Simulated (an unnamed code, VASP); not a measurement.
# LaMg2: VASP beside the unnamed code

```xyz
6
Lattice="0.0000 4.2829 4.2829 4.2829 0.0000 4.2829 4.2829 4.2829 0.0000" Properties=species:S:1:pos:R:3 pbc="T T T"
La    6.4244    6.4244    6.4244
La    4.2829    4.2829    4.2829
Mg    1.0707    1.0707    1.0707
Mg    1.0707    3.2122    3.2122
Mg    3.2122    3.2122    1.0707
Mg    3.2122    1.0707    3.2122
```

Alike in both runs: functional LDA; k mesh 8 × 8 × 8; occupations gaussian, width 0.1 eV; no spin polarisation.

The unnamed code relaxed the structure, and its values are those at the end. VASP's run is a single point on that final structure, the one shown.

|  | VASP | unnamed code |
| --- | --- | --- |
| version | VASP 6.6.1 | unnamed code |
| potentials or method | VASP PAW LDA potentials, release 64 (La, Mg) | scalar-relativistic, plane waves, PAW |
| plane-wave cutoff (eV) | 520 | 420 |
| valence electrons in the cell | 30 | 62 |

|  | VASP | unnamed code | unnamed code less VASP |
| --- | --- | --- | --- |
| gap on the k mesh at the Fermi level (eV) | none | none | - |
| pressure (GPa) | -0.3 | 0.0 | +0.35 |

LDA's correlation is that of Perdew and Zunger in VASP and of Perdew and Wang (1992) in the unnamed code. A gap of «none» marks a metal or a gap that the smearing closes. VASP's potentials hold 30 valence electrons a cell and the unnamed code's 62, so a difference there can come from the potentials and not from the codes.

Spin-orbit coupling is off throughout.

How long it took:

- unnamed code: 22 s of wall time on 1 thread of an Arm Neoverse V1, started by `dft run input.yaml --threads 1 --pin off --max-ram 3072MiB --backend cpu --events-out ev --progress --plain --runs-dir out`.

Each run was timed once on a shared host, so it is rough. The unnamed code's time covers its whole relaxation, of 2 steps. The unnamed code was a development build. These times show the scale of the cost.
